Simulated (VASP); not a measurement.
# ZnSe: single point with PBE0

ZnSe:

```xyz
2
Lattice="0.0000 2.8324 2.8324 2.8324 0.0000 2.8324 2.8324 2.8324 0.0000" Properties=species:S:1:pos:R:3 pbc="T T T"
Zn    0.0000    0.0000    0.0000
Se    1.4162    1.4162    1.4162
```

```json
{
  "Program": "VASP 6.6.1",
  "Task": "single point",
  "Functional": "PBE0",
  "Potentials or basis": "VASP PAW PBE potentials, release 64 (Zn, Se)",
  "Cutoff": "520 eV",
  "k mesh": "6 × 6 × 6",
  "Occupations": "gaussian, width 0.01 eV",
  "Spin": "no spin polarisation",
  "Dipole correction": "no",
  "Grid for exact exchange (PRECFOCK)": "Normal",
  "Further INCAR settings": "ALGO = Normal; EDIFF = 1e-06; NBANDS = 16",
  "Share of exact exchange": "0.25"
}
```

```json
{
 "Pressure": "1.0 GPa",
 "Band gap on the k mesh": "3.06 eV"
}
```

Levels at points of the mesh, in eV from the valence-band top:
| k point | band 7 | band 8 | band 9 | band 10 | band 11 | band 12 |
| --- | --- | --- | --- | --- | --- | --- |
| (0.00, 0.00, 0.00) | 0.00 | 0.00 | 0.00 | 3.06 | 7.66 | 7.66 |
| (0.50, 0.00, 0.00) | -5.63 | -0.93 | -0.93 | 4.33 | 8.21 | 8.21 |
| (0.50, 0.50, 0.00) | -5.21 | -2.35 | -2.35 | 4.53 | 5.20 | 12.91 |

Run time: 62 min on 1 thread of Intel(R) Xeon(R) Platinum 8488C (Sapphire Rapids), on a shared host, peak memory 0.2 GiB.

Caveat: the PAW data sets were made with another functional, which shifts forces and pressure a little.
